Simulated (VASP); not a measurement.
# Mg8HO8 (a cell with a defect) in VASP: notebook

The runs below take Mg8HO8 (a cell with a defect) through single point, with PBE.

Everything below comes from runs of VASP 6.6.1. Logs are shortened: lines on timing, memory, paths and dates and some standing lists are left out, and cuts for length are marked.

### Step 1. The cell of the first run

The cell holds a defect, 17 atoms: a = 5.910 Å, b = 5.910 Å, c = 5.910 Å, α = 60.00°, β = 60.00°, γ = 60.00°.

### Step 2. Single point, PBE

INCAR reads:

```
SYSTEM = Mg8HO8
  ALGO = Normal
  EDIFF = 1E-6
  ENCUT = 520
  GGA = PE
  GGA_COMPAT = .False.
  ISIF = 2
  ISMEAR = 0
  LASPH = .True.
  LCHARG = .False.
  LREAL = .False.
  LWAVE = .False.
  NBANDS = 46
  NELECT = 64.0
  NELM = 120
  PREC = Accurate
  SIGMA = 0.05
```

KPOINTS reads:

```
k-points
0
Gamma
  2 2 2
  0 0 0
```

POSCAR reads:

```
Mg8HO8
1.0
    0.0000000000      4.1789000000      4.1789000000
    4.1789000000      0.0000000000      4.1789000000
    4.1789000000      4.1789000000      0.0000000000
Mg O H
8 8 1
Direct
   -0.0194278399      0.0161803345      0.0217463926
   -0.0194401637      0.0161902654      0.4806912106
   -0.0101809089      0.5087750365      0.0002979253
   -0.0014956089      0.5034236282      0.4986350475
    0.4969393860      0.0081164900     -0.0029292398
    0.5216108306      0.0161768647      0.4807072435
    0.5001688243      0.5087701309      0.0003021130
    0.5001647563      0.5087749168      0.4899522602
    0.2472702146      0.2534895547      0.2510238340
    0.2472761971      0.2534897940      0.7474097250
    0.2443506664      0.7590978487      0.2478767140
    0.2462311852      0.7602480318      0.7463627988
    0.7435234153      0.2683519586      0.2436576611
    0.7508953313      0.2534885975      0.7474018282
    0.7477431860      0.7590947378      0.2478755175
    0.7477451004      0.7590964129      0.7444829979
    1.1783432243      0.9638499366      0.6784856063
```

Potentials or basis: VASP PAW PBE potentials, release 64 (Mg, O, H).

Run with:

```console
> cat potpaw_PBE.64/Mg/POTCAR potpaw_PBE.64/O/POTCAR potpaw_PBE.64/H/POTCAR > POTCAR
> mpirun -np 1 vasp_std > vasp.out
```

OUTCAR:

```text
SYSTEM = Mg8HO8
   EDIFF = 1E-6
   ENCUT = 520
   GGA = PE
   ISIF = 2
   ISMEAR = 0
   LASPH = .True.
   LREAL = .False.
   NELECT = 64.0
   NELM = 120
   PREC = Accurate

 ion  position               nearest neighbor table
   1  0.981  0.016  0.022-  17 1.86  13 1.98  11 2.05  15 2.05  10 2.11  14 2.11  12 2.22   2 2.71
                             6 2.71   3 2.88   7 2.88   4 2.93   5 2.96   5 2.96   4 2.99   7 3.04
   2  0.981  0.016  0.481-  17 1.86  13 1.98  11 2.05  16 2.05  14 2.11   9 2.11  12 2.22   1 2.71
                             6 2.71   3 2.88   8 2.88   4 2.93   5 2.96   5 2.96   4 2.99   8 3.04
   3  0.990  0.509  0.000-  13 2.03  16 2.08  15 2.08  12 2.12  10 2.12   9 2.12   2 2.88   1 2.88
                             7 2.89   8 2.89   5 2.93   4 2.96   4 2.96   5 2.98   8 3.02   7 3.02
   4  0.999  0.503  0.499-  14 2.08   9 2.08  10 2.08  11 2.10  15 2.10  16 2.10   1 2.93   6 2.93
                             2 2.93   8 2.96   3 2.96   7 2.96   7 2.96   3 2.96   8 2.96   6 2.99
   5  0.497  0.008  0.997-  10 2.09   9 2.09  14 2.09  11 2.10  16 2.10  15 2.10   3 2.93   8 2.93
                             7 2.93   6 2.96   1 2.96   2 2.96   2 2.96   6 2.96   1 2.96   7 2.98
   6  0.522  0.016  0.481-  17 1.86  13 1.98  16 2.05  15 2.05  10 2.11   9 2.11  12 2.22   2 2.71
                             1 2.71   8 2.88   7 2.88   4 2.93   5 2.96   5 2.96   4 2.99   7 3.04
   7  0.500  0.509  0.000-  13 2.03  11 2.08  16 2.08  12 2.12   9 2.12  14 2.12   1 2.88   6 2.88
                             8 2.89   3 2.89   5 2.93   4 2.96   4 2.96   5 2.98   3 3.02   8 3.02
   8  0.500  0.509  0.490-  13 2.03  11 2.08  15 2.08  12 2.12  10 2.12  14 2.12   2 2.88   6 2.88
                             7 2.89   3 2.89   5 2.93   4 2.96   4 2.96   5 2.98   3 3.02   7 3.02
   9  0.247  0.253  0.251-   4 2.08   5 2.09   2 2.11   6 2.11   3 2.12   7 2.12
  10  0.247  0.253  0.747-   4 2.08   5 2.09   1 2.11   6 2.11   3 2.12   8 2.12
  11  0.244  0.759  0.248-   2 2.05   1 2.05   8 2.08   7 2.08   4 2.10   5 2.10
  12  0.246  0.760  0.746-  17 0.98   7 2.12   8 2.12   3 2.12   6 2.22   1 2.22   2 2.22
  13  0.744  0.268  0.244-   2 1.98   1 1.98   6 1.98   7 2.03   8 2.03   3 2.03
  14  0.751  0.253  0.747-   4 2.08   5 2.09   2 2.11   1 2.11   8 2.12   7 2.12
  15  0.748  0.759  0.248-   6 2.05   1 2.05   3 2.08   8 2.08   4 2.10   5 2.10
  16  0.748  0.759  0.744-   6 2.05   2 2.05   3 2.08   7 2.08   4 2.10   5 2.10
  17  0.178  0.964  0.678-  12 0.98   2 1.86   1 1.86   6 1.86

  LATTYP: Found a face centered cubic cell.
 ALAT       =     8.3578000000

  Lattice vectors:

 A1 = (   0.0000000000,   4.1789000000,   4.1789000000)
 A2 = (   4.1789000000,   0.0000000000,   4.1789000000)
 A3 = (   4.1789000000,   4.1789000000,   0.0000000000)

Analysis of symmetry for initial positions (statically):
=====================================================================
 Subroutine PRICEL returns:
 Original cell was already a primitive cell.

 Routine SETGRP: Setting up the symmetry group for a
 face centered cubic supercell.

 Subroutine GETGRP returns: Found  1 space group operations
 (whereof  1 operations were pure point group operations)
 out of a pool of 48 trial point group operations.

The static configuration has the point symmetry C_1 .

Analysis of symmetry for dynamics (positions and initial velocities):
=====================================================================
 Subroutine PRICEL returns:
 Original cell was already a primitive cell.

 Routine SETGRP: Setting up the symmetry group for a
 face centered cubic supercell.

 Subroutine GETGRP returns: Found  1 space group operations
 (whereof  1 operations were pure point group operations)
 out of a pool of 48 trial point group operations.

The dynamic configuration has the point symmetry C_1 .

 Subroutine INISYM returns: Found  1 space group operations
 (whereof  1 operations are pure point group operations),
 and found     1 'primitive' translations

----------------------------------------------------------------------------------------

                                     Primitive cell

  volume of cell :     145.9540

  direct lattice vectors                    reciprocal lattice vectors
     0.000000000  4.178900000  4.178900000    -0.119648711  0.119648711  0.119648711
     4.178900000  0.000000000  4.178900000     0.119648711 -0.119648711  0.119648711
     4.178900000  4.178900000  0.000000000     0.119648711  0.119648711 -0.119648711

  length of vectors
     5.909857056  5.909857056  5.909857056     0.207237647  0.207237647  0.207237647

  position of ions in fractional coordinates (direct lattice)
[... 49 lines left out ...]
    -0.059824356  0.059824356  0.059824356     0.500000000  0.000000000  0.000000000
     0.059824356 -0.059824356  0.059824356     0.000000000  0.500000000  0.000000000
     0.059824356  0.059824356 -0.059824356     0.000000000  0.000000000  0.500000000

  Length of vectors
     0.103618824  0.103618824  0.103618824

  Shift w.r.t. Gamma in fractional coordinates (k-lattice)
     0.000000000  0.000000000  0.000000000

 Subroutine IBZKPT returns following result:
 ===========================================

 Found      8 irreducible k-points:

 Following reciprocal coordinates:
            Coordinates               Weight
  0.000000  0.000000  0.000000      1.000000
  0.500000  0.000000  0.000000      1.000000
  0.000000  0.500000  0.000000      1.000000
  0.000000  0.000000  0.500000      1.000000
  0.500000  0.500000  0.500000      1.000000
  0.500000  0.500000  0.000000      1.000000
  0.000000  0.500000  0.500000      1.000000
  0.500000  0.000000  0.500000      1.000000
   k-points           NKPTS =      8   k-points in BZ     NKDIM =      8   number of bands    NBANDS=     46
   number of dos      NEDOS =    301   number of ions     NIONS =     17
   total plane-waves  NPLWV = 110592
   dimension x,y,z NGX =    48 NGY =   48 NGZ =   48
   dimension x,y,z NGXF=    96 NGYF=   96 NGZF=   96
   ions per type =               8   8   1
   NGX,Y,Z   is equivalent  to a cutoff of  13.50, 13.50, 13.50 a.u.
   NGXF,Y,Z  is equivalent  to a cutoff of  27.01, 27.01, 27.01 a.u.
 SYSTEM =  Mg8HO8
   PREC   = accura    normal or accurate (medium, high low for compatibility)
   ISTART =      0    job   : 0-new  1-cont  2-samecut
   ICHARG =      2    charge: 1-file 2-atom 10-const
   ISPIN  =      1    spin polarized calculation?
   LNONCOLLINEAR =      F non collinear calculations
   LSORBIT =      F    spin-orbit coupling
   LASPH  =      T    aspherical Exc in radial PAW
   ENCUT  =  520.0 eV  38.22 Ry    6.18 a.u.  10.99 10.99 10.99*2*pi/ulx,y,z
   NELM   =    120;   NELMIN=  2; NELMDL= -5     # of ELM steps
   EDIFF  = 0.1E-05   stopping-criterion for ELM
   LREAL  =      F    real-space projection
   EDIFFG = 0.1E-04   stopping-criterion for IOM
   NSW    =      0    number of steps for IOM
   IBRION =     -1    ionic relax: 0-MD 1-quasi-New 2-CG
   NFREE  =      0    steps in history (QN), initial steepest desc. (CG)
   ISIF   =      2    stress and relaxation
   ISYM   =      2    0-nonsym 1-usesym 2-fastsym
   POTIM  = 0.5000    time-step for ionic-motion
   TEBEG  =    0.0;   TEEND  =   0.0 temperature during run
   PSTRESS=    0.0 pullay stress
   NELECT =      64.0000    total number of electrons
   NUPDOWN=      -1.0000    fix difference up-down
   EMIN   =  10.00;   EMAX   =-10.00  energy-range for DOS
   EFERMI =   0.00;   METHOD = LEGACY
   ISMEAR =     0;   SIGMA  =   0.05  broadening in eV -4-tet -1-fermi 0-gaus
   EFERMI_NEDOS =   21; number of points for ismear=-14 and -15
   IALGO  =     38    algorithm
   IMIX   =      4    mixing-type and parameters
     AMIX     =   0.40;   BMIX     =  1.00
     AMIX_MAG =   1.60;   BMIX_MAG =  1.00
  volume/ion in A,a.u.               =       8.59        57.94
  Fermi-wavevector in a.u.,A,eV,Ry     =   1.243740  2.350327 21.046696  1.546889
  Thomas-Fermi vector in A             =   2.378037
   LORBIT       =      0    0 simple, 1 ext, 2 COOP (PROOUT), +10 PAW based schemes
   GGA     = PE    functional components
   LHFCALC =     F    Hartree Fock is set to
   AEXX    =    0.0000 exact exchange contribution
   IVDW    =     0    specifies the selected vdW correction
   LEPSILON=     F    determine dielectric tensor
   LRPA    =     F    only Hartree local field effects (RPA)
 non-spin polarized calculation
 Gauss-broadening in eV      SIGMA  =   0.05
  energy-cutoff  :      520.00
  volume of cell :      145.95
 maximum number of plane-waves:      3940
 NGX is ok and might be reduce to    48

 number of electron      64.0000001 magnetization

 Free energy of the ion-electron system (eV)
  ---------------------------------------------------
  ext. energy  EPLUGINS =         0.00000000
  ---------------------------------------------------
  free energy    TOTEN  =      -102.08438083 eV

  energy without entropy =     -102.08438083  energy(sigma->0) =     -102.08438083

 E-fermi :   3.7695     XC(G=0): -11.1659

 val. band max:        3.5046832759   @ k =   0.0000   0.0000   0.0000
 cond. band min:       7.9085844352   @ k =   0.0000   0.0000   0.0000
 fundamental gap:      4.4039011593
 Fermi energy:         3.7694502162

 k-point     1 :       0.0000    0.0000    0.0000
  band No.  band energies     occupation
      1     -16.5282      2.00000
      2     -13.6318      2.00000
      3     -12.6876      2.00000
      4     -12.3448      2.00000
      5     -12.3337      2.00000
      6     -12.3337      2.00000
[... 365 lines left out ...]
     43      15.1461      0.00000
     44      15.1630      0.00000
 [bands above 44 left out]

------------------------ aborting loop because EDIFF is reached ----------------------------------------

  FORCE on cell =-STRESS in cart. coord.  units (eV):
  Direction    XX          YY          ZZ          XY          YZ          ZX
  --------------------------------------------------------------------------------------
  -------------------------------------------------------------------------------------
  Total        3.7764295      3.7782497      3.7759307      1.9277007      1.9273926     -1.9262418
  in kB       41.4549148     41.4748960     41.4494403     21.1609054     21.1575240    -21.1448909
  external PRESSURE =      41.4597504 kB  Pullay stress =       0.0000000 kB

 VOLUME and BASIS-vectors are now :
 -----------------------------------------------------------------------------
  energy-cutoff  :      520.00
  volume of cell :      145.95
      direct lattice vectors                 reciprocal lattice vectors
     0.000000000  4.178900000  4.178900000    -0.119648711  0.119648711  0.119648711
     4.178900000  0.000000000  4.178900000     0.119648711 -0.119648711  0.119648711
     4.178900000  4.178900000  0.000000000     0.119648711  0.119648711 -0.119648711

 POSITION                                       TOTAL-FORCE (eV/Angst)
 -----------------------------------------------------------------------------------
      0.15849      4.18859      4.16533         0.025341      0.005538     -0.005829
      2.07642      6.10642      4.16532        -0.005735     -0.025134     -0.005774
      2.12737      4.13760      6.26247         0.001789     -0.001561     -0.012831
      4.18750      6.25640      6.27641         0.005008     -0.005177      0.004963
      4.20058      6.24332      2.11058        -0.004493      0.004585     -0.004477
      2.07643      4.18859      2.24736        -0.005770      0.005524      0.025473
[... 9 lines left out ...]
      6.28331      6.23587      6.29694         0.000197      0.000101     -0.000275
      6.86316      3.58060      4.77311         0.076877     -0.076658      0.076922
 -----------------------------------------------------------------------------------
    total drift:                               -0.000170      0.000247     -0.000169

  FREE ENERGIE OF THE ION-ELECTRON SYSTEM (eV)
  ---------------------------------------------------
  free  energy   TOTEN  =      -102.0843808309 eV

  energy  without entropy=     -102.0843808309  energy(sigma->0) =     -102.08438083
```

Wall time 67 s (1 thread of Intel Xeon (Emerald Rapids), shared host); peak memory 0.33 GiB.

Results:

- Free energy: -102.0844 eV
- Largest force: 0.139 eV/Å

Forces in eV/Å, atoms in the order of the input:
```
Mg   0.025  0.006 -0.006
Mg  -0.006 -0.025 -0.006
Mg   0.002 -0.002 -0.013
Mg   0.005 -0.005  0.005
Mg  -0.004  0.005 -0.004
Mg  -0.006  0.006  0.025
Mg   0.002  0.013  0.002
Mg  -0.013 -0.002  0.002
O   -0.001  0.003 -0.002
O   -0.003  0.001 -0.002
O    0.000  0.000  0.000
O   -0.080  0.080 -0.080
O    0.005 -0.005  0.005
O   -0.002  0.003 -0.001
O    0.000  0.000  0.000
O    0.000  0.000  0.000
H    0.077 -0.077  0.077
```

Caveat: the k points lie up to 0.65 Å⁻¹ apart; the cell carries a net charge on a neutralising background, which shifts energy and pressure; the cell is charged against a uniform background, so pressure and absolute levels hang on convention.

### Step 3. Single point, PBE

INCAR reads:

```
ALGO = Normal ; EDIFF = 1E-6
ENCUT = 520 ; GGA = PE
GGA_COMPAT = False ; ISIF = 2
ISMEAR = 0 ; LASPH = True
LCHARG = True ; LELF = True
LREAL = False ; LVHAR = True
LWAVE = False ; NBANDS = 46
NELECT = 64.0 ; NELM = 120
PREC = Accurate ; SIGMA = 0.05
```

KPOINTS reads:

```
k-points
0
Gamma
  2 2 2
```

POSCAR reads:

```
Mg8HO8
1.0
    0.0000000000      4.1789000000      4.1789000000
    4.1789000000      0.0000000000      4.1789000000
    4.1789000000      4.1789000000      0.0000000000
Mg O H
8 8 1
Direct
    0.0194378904      0.0187905908     -0.0162418340
    0.0015127187      0.0008012874      0.4963757209
    0.0194480605      0.4774836680     -0.0162412357
    0.0101842590      0.4990928235      0.4911196726
    0.4785376534      0.0186022638     -0.0162504487
    0.4998030582      0.0094575127      0.4911450382
    0.5030280696      0.5023745483     -0.0082861519
    0.4998022207      0.4990862428      0.4911432434
    0.2522720094      0.2514885496      0.2408139702
    0.2565173850      0.2556891766      0.7315869009
    0.2522699754      0.7549151691      0.2408145684
    0.2489786786      0.7520163201      0.7464753883
    0.7556137979      0.2515323410      0.2408079877
    0.7527127952      0.2484887171      0.7463221183
    0.7538531671      0.7530866975      0.2394627773
    0.7527157865      0.7519670248      0.7463301347
    0.8222266625      0.8207102348      1.0358034411
```

Potentials or basis: VASP PAW PBE potentials, release 64 (Mg, O, H).

Run with:

```console
> cat potpaw_PBE.64/Mg/POTCAR potpaw_PBE.64/O/POTCAR potpaw_PBE.64/H/POTCAR > POTCAR
> mpirun -np 1 vasp_std > vasp.out
```

Wall time 2.6 min (1 thread of Intel Xeon 8481C, shared host); peak memory 0.33 GiB.

It converged, with:

```
Free energy   : -102.0844 eV
Largest force : 0.133 eV/Å
```

Forces in eV/Å, atoms in the order of the input:
```
Mg   0.001  0.003  0.021
Mg  -0.001  0.000  0.001
Mg  -0.020  0.003 -0.001
Mg  -0.002  0.011  0.002
Mg   0.003 -0.022 -0.003
Mg   0.010 -0.001  0.002
Mg   0.005  0.006 -0.005
Mg  -0.002 -0.001 -0.010
O    0.000  0.000  0.001
O   -0.006 -0.006  0.006
O   -0.001  0.000  0.000
O    0.001  0.001 -0.001
O    0.000 -0.001  0.000
O    0.000  0.004 -0.003
O    0.077  0.076 -0.077
O    0.003  0.004  0.000
H   -0.070 -0.075  0.070
```

Levels at points of the mesh, in eV from the Fermi level:
```tsv
k point	band 29	band 30	band 31	band 32	band 33	band 34	band 35	band 36
(0.00, 0.00, 0.00)	-0.69	-0.32	-0.27	-0.27	4.14	6.31	7.70	7.88
(0.50, 0.00, 0.00)	-0.63	-0.59	-0.56	-0.54	5.78	7.09	8.28	9.34
(0.00, 0.50, 0.00)	-0.63	-0.60	-0.56	-0.54	5.77	7.09	8.28	9.34
(0.00, 0.00, 0.50)	-0.64	-0.64	-0.53	-0.53	6.44	7.02	8.10	9.37
(0.50, 0.50, 0.50)	-0.63	-0.60	-0.56	-0.54	5.77	7.09	8.28	9.34
(0.50, 0.50, 0.00)	-0.84	-0.80	-0.77	-0.68	6.69	7.93	8.65	9.20
(0.00, 0.50, 0.50)	-0.84	-0.80	-0.77	-0.68	6.69	7.93	8.65	9.20
(0.50, 0.00, 0.50)	-0.84	-0.80	-0.77	-0.68	6.68	7.94	8.65	9.20
```

Caveat: the k points lie up to 0.65 Å⁻¹ apart; the cell carries a net charge on a neutralising background, which shifts energy and pressure; the cell is charged against a uniform background, so pressure and absolute levels hang on convention.

### Step 4. Single point, PBE

INCAR reads:

```
SYSTEM = Mg8HO8
ALGO = Normal
EDIFF = 1E-6
ENCUT = 520
GGA = PE
GGA_COMPAT = .False.
ISIF = 2
ISMEAR = 0
LASPH = .True.
LCHARG = .False.
LREAL = .False.
LWAVE = .False.
NBANDS = 46
NELECT = 64.0
NELM = 120
PREC = Accurate
SIGMA = 0.05
```

KPOINTS reads:

```
k-points
0
Gamma
  2 2 2
  0 0 0
```

POSCAR is that of step 3.

Run with:

```console
> cat potpaw_PBE.64/Mg/POTCAR potpaw_PBE.64/O/POTCAR potpaw_PBE.64/H/POTCAR > POTCAR
> mpirun -np 1 vasp_std > vasp.out
```

Run time: 1.9 min. Hardware: 1 thread of Intel Xeon 8481C, shared host; peak memory 0.33 GiB.

Results (log left out):

```
Free energy   : -102.0844 eV
Largest force : 0.133 eV/Å
```

Forces in eV/Å, atoms in the order of the input:
```
Mg   0.001  0.003  0.021
Mg  -0.001  0.000  0.001
Mg  -0.020  0.003 -0.001
Mg  -0.002  0.011  0.002
Mg   0.003 -0.022 -0.003
Mg   0.010 -0.001  0.002
Mg   0.005  0.006 -0.005
Mg  -0.002 -0.001 -0.010
O    0.000  0.000  0.001
O   -0.006 -0.006  0.006
O   -0.001  0.000  0.000
O    0.001  0.001 -0.001
O    0.000 -0.001  0.000
O    0.000  0.004 -0.003
O    0.077  0.076 -0.077
O    0.003  0.004  0.000
H   -0.070 -0.075  0.070
```

Levels at points of the mesh, in eV from the Fermi level:
```csv
k point,band 30,band 31,band 32,band 33,band 34,band 35
"(0.00, 0.00, 0.00)",-0.32,-0.27,-0.27,4.14,6.31,7.70
"(0.50, 0.00, 0.00)",-0.59,-0.56,-0.54,5.78,7.09,8.28
"(0.00, 0.50, 0.00)",-0.60,-0.56,-0.54,5.77,7.09,8.28
"(0.00, 0.00, 0.50)",-0.64,-0.53,-0.53,6.44,7.02,8.10
"(0.50, 0.50, 0.50)",-0.60,-0.56,-0.54,5.77,7.09,8.28
"(0.50, 0.50, 0.00)",-0.80,-0.77,-0.68,6.69,7.93,8.65
"(0.00, 0.50, 0.50)",-0.80,-0.77,-0.68,6.69,7.93,8.65
"(0.50, 0.00, 0.50)",-0.80,-0.77,-0.68,6.68,7.94,8.65
```

Caveat: the k points lie up to 0.65 Å⁻¹ apart; the cell carries a net charge on a neutralising background, which shifts energy and pressure; the cell is charged against a uniform background, so pressure and absolute levels hang on convention.
